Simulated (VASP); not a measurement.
A run of VASP 6.6.1:

File INCAR:

```
ALGO = Normal
EDIFF = 1E-6
EDIFFG = -0.005
ENCUT = 600
GGA = CA
IBRION = 2
ISIF = 3
ISMEAR = -1
LASPH = T
LCHARG = F
LREAL = F
LWAVE = F
NELM = 80
NSW = 32
PREC = Accurate
PSTRESS = 5100.0
SIGMA = 0.1
```

KPOINTS

```
k-points
0
Gamma
  20 20 11
```

POSCAR

```
Ru
1.0
    2.2705061538      0.0000000000      0.0000000000
   -1.1352530769      1.9663160086      0.0000000000
    0.0000000000      0.0000000000      3.6445974528
Ru
2
Direct
    0.3333333333      0.6666666667      0.2500000000
    0.6666666667      0.3333333333      0.7500000000
```

Potentials or basis: VASP PAW LDA potentials, release 64 (Ru_pv).

Launch:

```sh
$ cat potpaw_LDA.64/Ru_pv/POTCAR > POTCAR
$ mpirun -np 1 vasp_std > vasp.out
```

Hardware: 1 thread of AMD EPYC 9R45 96-Core Processor (Zen 5) (shared host).

Q: Estimate the wall time of this run.

A: Wall time 81 s on 1 thread of AMD EPYC 9R45 96-Core Processor (Zen 5) (shared host), peak memory 0.16 GiB. Counts: scf iterations 31, k points 264, ion steps 4.
